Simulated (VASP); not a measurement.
# MoSeS in VASP: single point with PBEsol+D3(BJ)

Aim: the single point of MoSeS with PBEsol+D3(BJ).

All numbers are computed with VASP 6.6.1; they aren't measurements. Logs are shortened: lines on timing, memory, paths and dates and some standing lists are left out, and cuts for length are marked.

### Step 1. The cell of the first run

The cell holds a slab with vacuum, 3 atoms: a = 3.208 Å, b = 3.208 Å, c = 24.760 Å, α = 90.00°, β = 90.00°, γ = 120.00°.

### Step 2. Single point, PBEsol+D3(BJ)

Input file INCAR:

```
PREC = Accurate
ENCUT = 400
EDIFF = 1E-6
ISMEAR = 0
SIGMA = 0.04
LREAL = F
LASPH = T
NELM = 120
ALGO = Normal
ISIF = 2
LWAVE = F
LCHARG = F
LDIPOL = T
IDIPOL = 3
DIPOL = 0.5 0.5 0.623
GGA = PS
IVDW = 12
NBANDS = 20
GGA_COMPAT = F
NELMDL = -8
```

Input file KPOINTS:

```
regular mesh
0
Gamma
  12 12 1
```

Input file POSCAR:

```
MoSeS
1.0
    3.2080250514      0.0000000000      0.0000000000
   -1.6040125257      2.7782311905      0.0000000000
    0.0000000000      0.0000000000     24.7600000000
S Mo Se
1 1 1
Direct
    0.3333333333      0.6666666667      0.5596132302
    0.6666666667      0.3333333333      0.6209486147
    0.3333333333      0.6666666667      0.6892031873
```

Potentials or basis: VASP PAW PBE potentials, release 64 (S, Mo_sv, Se).

Command:

```bash
$ cat potpaw_PBE.64/S/POTCAR potpaw_PBE.64/Mo_sv/POTCAR potpaw_PBE.64/Se/POTCAR > POTCAR
$ mpirun -np 1 vasp_std > vasp.out
```

OUTCAR:

```text
PREC = Accurate
   ENCUT = 400
   EDIFF = 1E-6
   ISMEAR = 0
   LREAL = F
   LASPH = T
   NELM = 120
   ISIF = 2
   GGA = PS
   IVDW = 12
   NELMDL = -8
 IVDW          = 12

 ion  position               nearest neighbor table
   1  0.333  0.667  0.560-   2 2.40   2 2.40   2 2.40
   2  0.667  0.333  0.621-   1 2.40   1 2.40   1 2.40   3 2.51   3 2.51   3 2.51
   3  0.333  0.667  0.689-   2 2.51   2 2.51   2 2.51

  LATTYP: Found a hexagonal cell.
 ALAT       =     3.2080250514
 C/A-ratio  =     7.7181442175

  Lattice vectors:

 A1 = (   3.2080250514,   0.0000000000,   0.0000000000)
 A2 = (  -1.6040125257,   2.7782311905,   0.0000000000)
 A3 = (   0.0000000000,   0.0000000000,  24.7600000000)

Analysis of symmetry for initial positions (statically):
=====================================================================
 Subroutine PRICEL returns:
 Original cell was already a primitive cell.

 Routine SETGRP: Setting up the symmetry group for a
 hexagonal supercell.

 Subroutine GETGRP returns: Found  6 space group operations
 (whereof  6 operations were pure point group operations)
 out of a pool of 24 trial point group operations.

The static configuration has the point symmetry C_3v.

Analysis of symmetry for dynamics (positions and initial velocities):
=====================================================================
 Subroutine PRICEL returns:
 Original cell was already a primitive cell.

 Routine SETGRP: Setting up the symmetry group for a
 hexagonal supercell.

 Subroutine GETGRP returns: Found  6 space group operations
 (whereof  6 operations were pure point group operations)
 out of a pool of 24 trial point group operations.

The dynamic configuration has the point symmetry C_3v.

 Subroutine INISYM returns: Found  6 space group operations
 (whereof  6 operations are pure point group operations),
 and found     1 'primitive' translations

----------------------------------------------------------------------------------------

                                     Primitive cell

  volume of cell :     220.6768

  direct lattice vectors                    reciprocal lattice vectors
     3.208025051  0.000000000  0.000000000     0.311718264  0.179970624  0.000000000
    -1.604012526  2.778231191  0.000000000     0.000000000  0.359941247  0.000000000
     0.000000000  0.000000000 24.760000000     0.000000000  0.000000000  0.040387722

  length of vectors
     3.208025051  3.208025051 24.760000000     0.359941247  0.359941247  0.040387722

  position of ions in fractional coordinates (direct lattice)
     0.333333333  0.666666667  0.559613230
     0.666666667  0.333333333  0.620948615
     0.333333333  0.666666667  0.689203187

  ion indices of the primitive-cell ions
   primitive index   ion index
                 1           1
                 2           2
                 3           3

----------------------------------------------------------------------------------------

 KPOINTS: regular mesh

Automatic generation of k-mesh.
 Grid dimensions read from file:
 generate k-points for:   12   12    1

 Generating k-lattice:

  Cartesian coordinates                     Fractional coordinates (reciprocal lattice)
     0.025976522  0.014997552  0.000000000     0.083333333  0.000000000  0.000000000
     0.000000000  0.029995104  0.000000000     0.000000000  0.083333333  0.000000000
     0.000000000  0.000000000  0.040387722     0.000000000  0.000000000  1.000000000

  Length of vectors
     0.029995104  0.029995104  0.040387722

  Shift w.r.t. Gamma in fractional coordinates (k-lattice)
     0.000000000  0.000000000  0.000000000

 Subroutine IBZKPT returns following result:
 ===========================================

 Found     19 irreducible k-points:

 Following reciprocal coordinates:
            Coordinates               Weight
  0.000000  0.000000  0.000000      1.000000
  0.083333  0.000000  0.000000      6.000000
  0.166667  0.000000  0.000000      6.000000
  0.250000  0.000000  0.000000      6.000000
  0.333333  0.000000  0.000000      6.000000
  0.416667  0.000000  0.000000      6.000000
[... 11 lines left out ...]
  0.333333  0.250000  0.000000     12.000000
  0.333333  0.333333  0.000000      2.000000
   k-points           NKPTS =     19   k-points in BZ     NKDIM =     19   number of bands    NBANDS=     20
   number of dos      NEDOS =    301   number of ions     NIONS =      3
   total plane-waves  NPLWV =  93312
   dimension x,y,z NGX =    24 NGY =   24 NGZ =  162
   dimension x,y,z NGXF=    48 NGYF=   48 NGZF=  324
   ions per type =               1   1   1
   NGX,Y,Z   is equivalent  to a cutoff of  12.44, 12.44, 10.88 a.u.
   NGXF,Y,Z  is equivalent  to a cutoff of  24.87, 24.87, 21.75 a.u.
 SYSTEM =  unknown system
   PREC   = accura    normal or accurate (medium, high low for compatibility)
   ISTART =      0    job   : 0-new  1-cont  2-samecut
   ICHARG =      2    charge: 1-file 2-atom 10-const
   ISPIN  =      1    spin polarized calculation?
   LNONCOLLINEAR =      F non collinear calculations
   LSORBIT =      F    spin-orbit coupling
   LASPH  =      T    aspherical Exc in radial PAW
   ENCUT  =  400.0 eV  29.40 Ry    5.42 a.u.   5.23  5.23 40.38*2*pi/ulx,y,z
   NELM   =    120;   NELMIN=  2; NELMDL= -8     # of ELM steps
   EDIFF  = 0.1E-05   stopping-criterion for ELM
   LREAL  =      F    real-space projection
   EDIFFG = 0.1E-04   stopping-criterion for IOM
   NSW    =      0    number of steps for IOM
   IBRION =     -1    ionic relax: 0-MD 1-quasi-New 2-CG
   NFREE  =      0    steps in history (QN), initial steepest desc. (CG)
   ISIF   =      2    stress and relaxation
   ISYM   =      2    0-nonsym 1-usesym 2-fastsym
   POTIM  = 0.5000    time-step for ionic-motion
   TEBEG  =    0.0;   TEEND  =   0.0 temperature during run
   PSTRESS=    0.0 pullay stress
   NELECT =      26.0000    total number of electrons
   NUPDOWN=      -1.0000    fix difference up-down
   EMIN   =  10.00;   EMAX   =-10.00  energy-range for DOS
   EFERMI =   0.00;   METHOD = LEGACY
   ISMEAR =     0;   SIGMA  =   0.04  broadening in eV -4-tet -1-fermi 0-gaus
   EFERMI_NEDOS =   21; number of points for ismear=-14 and -15
   IALGO  =     38    algorithm
   IMIX   =      4    mixing-type and parameters
     AMIX     =   0.40;   BMIX     =  1.00
     AMIX_MAG =   1.60;   BMIX_MAG =  1.00
  volume/ion in A,a.u.               =      73.56       496.40
  Fermi-wavevector in a.u.,A,eV,Ry     =   0.802565  1.516628  8.763662  0.644111
  Thomas-Fermi vector in A             =   1.910267
   LORBIT       =      0    0 simple, 1 ext, 2 COOP (PROOUT), +10 PAW based schemes
   GGA     = PS    functional components
   LHFCALC =     F    Hartree Fock is set to
   AEXX    =    0.0000 exact exchange contribution
   IVDW    =    12    specifies the selected vdW correction
   LEPSILON=     F    determine dielectric tensor
   LRPA    =     F    only Hartree local field effects (RPA)
 non-spin polarized calculation
 Gauss-broadening in eV      SIGMA  =   0.04
  energy-cutoff  :      400.00
  volume of cell :      220.68
 maximum number of plane-waves:      4032
 NGX is ok and might be reduce to    24
   NGX = 11   NGY = 11   NGZ = 81

 dipolmoment           0.000000      0.000000      0.000019 electrons x Angstroem

 number of electron      26.0000001 magnetization

 dipolmoment           0.000000      0.000000     -0.034507 electrons x Angstroem

 Free energy of the ion-electron system (eV)
  ---------------------------------------------------
  ext. energy  EPLUGINS =         0.00000000
  ---------------------------------------------------
  free energy    TOTEN  =       -22.47946833 eV

  energy without entropy =      -22.47946833  energy(sigma->0) =      -22.47946833

 E-fermi :  -2.4149     XC(G=0):  -3.1927

 val. band max:       -2.5956870871   @ k =   0.3333   0.3333   0.0000
 cond. band min:      -0.9171371173   @ k =   0.3333   0.3333   0.0000
 fundamental gap:      1.6785499698
 Fermi energy:        -2.4148704602

 k-point     1 :       0.0000    0.0000    0.0000
  band No.  band energies     occupation
      1     -63.2487      2.00000
      2     -37.4656      2.00000
      3     -37.2305      2.00000
      4     -37.2305      2.00000
      5     -16.9567      2.00000
      6     -15.5706      2.00000
[... 12 lines left out ...]
     19       3.0725      0.00000
     20       3.1221      0.00000

 k-point     2 :       0.0833    0.0000    0.0000
  band No.  band energies     occupation
      1     -63.2464      2.00000
      2     -37.4607      2.00000
      3     -37.2547      2.00000
      4     -37.2359      2.00000
      5     -16.8528      2.00000
      6     -15.5202      2.00000
[... 12 lines left out ...]
     19       3.2404      0.00000
     20       3.2789      0.00000

 k-point     3 :       0.1667    0.0000    0.0000
  band No.  band energies     occupation
      1     -63.2401      2.00000
      2     -37.4473      2.00000
      3     -37.3202      2.00000
      4     -37.2509      2.00000
      5     -16.5556      2.00000
      6     -15.3768      2.00000
[... 12 lines left out ...]
     19       3.6377      0.00000
     20       3.6962      0.00000

 k-point     4 :       0.2500    0.0000    0.0000
  band No.  band energies     occupation
      1     -63.2314      2.00000
      2     -37.4292      2.00000
      3     -37.4084      2.00000
      4     -37.2714      2.00000
      5     -16.1107      2.00000
      6     -15.1653      2.00000
[... 314 lines left out ...]
 k-point    18 :       0.3333    0.2500    0.0000
  band No.  band energies     occupation
      1     -63.2109      2.00000
      2     -37.5214      2.00000
      3     -37.4132      2.00000
      4     -37.3857      2.00000
      5     -14.8066      2.00000
      6     -14.5214      2.00000
[... 12 lines left out ...]
     19       5.3632      0.00000
     20       6.4919      0.00000

 k-point    19 :       0.3333    0.3333    0.0000
  band No.  band energies     occupation
      1     -63.2097      2.00000
      2     -37.4956      2.00000
      3     -37.4536      2.00000
      4     -37.3832      2.00000
      5     -14.7250      2.00000
      6     -14.4708      2.00000
[... 12 lines left out ...]
     19       4.6177      0.00000
     20       6.8700      0.00000

------------------------ aborting loop because EDIFF is reached ----------------------------------------

 vacuum level on the upper side and lower side of the slab       (xc-potential included)        -0.351         0.334

 Edisp (eV)   -0.79591

 E8    (eV) :    -0.5330

  FORCE on cell =-STRESS in cart. coord.  units (eV):
  Direction    XX          YY          ZZ          XY          YZ          ZX
  --------------------------------------------------------------------------------------
  -------------------------------------------------------------------------------------
  Total      -0.89469    -0.89469     0.07571     0.00000    -0.00000     0.00000
  in kB      -6.49571    -6.49571     0.54967     0.00000    -0.00000     0.00000
  external pressure =       -4.15 kB  Pullay stress =        0.00 kB

 VOLUME and BASIS-vectors are now :
 -----------------------------------------------------------------------------
  energy-cutoff  :      400.00
  volume of cell :      220.68
      direct lattice vectors                 reciprocal lattice vectors
     3.208025051  0.000000000  0.000000000     0.311718264  0.179970624  0.000000000
    -1.604012526  2.778231191  0.000000000     0.000000000  0.359941247  0.000000000
     0.000000000  0.000000000 24.760000000     0.000000000  0.000000000  0.040387722

 POSITION                                       TOTAL-FORCE (eV/Angst)
 -----------------------------------------------------------------------------------
     -0.00000      1.85215     13.85602        -0.000000      0.000000     -0.031874
      1.60401      0.92608     15.37469         0.000000     -0.000000     -0.053949
     -0.00000      1.85215     17.06467        -0.000000      0.000000      0.085823
 -----------------------------------------------------------------------------------
    total drift:                               -0.000000      0.000000     -0.000535

  FREE ENERGIE OF THE ION-ELECTRON SYSTEM (eV)
  ---------------------------------------------------
  free  energy   TOTEN  =       -23.2753757278 eV

  energy  without entropy=      -23.2753757278  energy(sigma->0) =      -23.27537573

 vacuum level on the upper side and lower side of the slab         2.726         3.429
```

It took 1.7 min on 1 thread of Intel Xeon 8481C, shared host; peak memory 0.31 GiB.

What came out:

```
Free energy                : -23.2754 eV
Largest force              : 0.086 eV/Å
Band gap on the k mesh     : 1.68 eV
Dispersion energy per atom : -0.265 eV
```

Forces in eV/Å, atoms in the order of the input:
```
S    0.000  0.000 -0.032
Mo   0.000  0.000 -0.054
Se   0.000  0.000  0.086
```

Levels at points of the mesh, in eV from the valence-band top:
```
           k point  band 10  band 11  band 12  band 13  band 14  band 15  band 16  band 17
(0.00, 0.00, 0.00)    -1.95    -1.18    -1.18    -0.04     2.95     2.95     3.34     3.34
(0.50, 0.00, 0.00)    -3.02    -1.90    -0.68    -0.64     2.23     2.65     3.81     4.38
```

Caveat: the PAW data sets were made with another functional, which shifts forces and pressure a little.
